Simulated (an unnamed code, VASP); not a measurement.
## Mg: VASP beside the unnamed code

```xyz
1
Lattice="-1.7303 1.7303 1.7303 1.7303 -1.7303 1.7303 1.7303 1.7303 -1.7303" Properties=species:S:1:pos:R:3 pbc="T T T"
Mg    0.0000    0.0000    0.0000
```

Alike in both runs: task single point; functional LDA; k mesh 14 × 14 × 14; occupations fermi-dirac, width 0.1 eV; no spin polarisation.

```csv
,VASP,unnamed code
version,VASP 6.6.1,unnamed code
potentials or method,"VASP PAW LDA potentials, release 64 (Mg), cutoff 520 eV","plane waves (420 eV) with PAW, scalar-relativistic"
valence electrons in the cell,2,10
```

The unnamed code gave:

```
pressure (GPa) : 1.8
```

Task: Which values does VASP return?

Result: Pressure (GPa): 1.4.

LDA's correlation is that of Perdew and Zunger in VASP and of Perdew and Wang (1992) in the unnamed code. VASP's potentials hold 2 valence electrons a cell and the unnamed code's 10, so a difference there can come from the potentials and not from the codes.

Time and hardware:

- unnamed code: 0.85 s of wall time on 2 threads of an Arm Neoverse V2.

Each run was timed once on a host shared with other jobs, which can slow it. A time includes anything else that the run computed. The unnamed code was a development build.
